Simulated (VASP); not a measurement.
A run of VASP 6.6.1 is set up as follows.

Contents of INCAR:

```
SYSTEM = Ce
ALGO = Normal ; EDIFF = 1E-6
ENCUT = 500 ; GGA = PE
GGA_COMPAT = .False. ; ISIF = 2
ISMEAR = -1 ; LASPH = .True.
LCHARG = .False. ; LMAXMIX = 6
LREAL = .False. ; LWAVE = .False.
NBANDS = 12 ; NELM = 200
PREC = Accurate ; SIGMA = 0.1
```

The input KPOINTS:

```
k-points
0
Gamma
  15 15 15
  0 0 0
```

Contents of POSCAR:

```
Ce
1.0
    0.0000000000      2.3122868845      2.3122868845
    2.3122868845      0.0000000000      2.3122868845
    2.3122868845      2.3122868845      0.0000000000
Ce
1
Direct
    0.0000000000      0.0000000000      0.0000000000
```

Potentials or basis: VASP PAW PBE potentials, release 64 (Ce).

Launch:

```console
$ cat potpaw_PBE.64/Ce/POTCAR > POTCAR
$ mpirun -np 1 vasp_std > vasp.out
```

What does it give for the pressure?

3.1 GPa.

Predict the band gap on the k mesh.

zero (bands 6 and 7 overlap by 0.40 eV).

Caveat: the cell stands under pressure; spin-orbit coupling is left out, which moves the levels of the heavy elements; semilocal functionals describe open f shells poorly, which spoils levels, moments and volumes. Spin polarisation is off, so any magnetic state and its effect on volume and gap are missing.

Time and hardware: the PBE single point behind this took 40 s on one MPI rank of Intel Xeon 8481C. The host was shared with other jobs, which can slow a run.
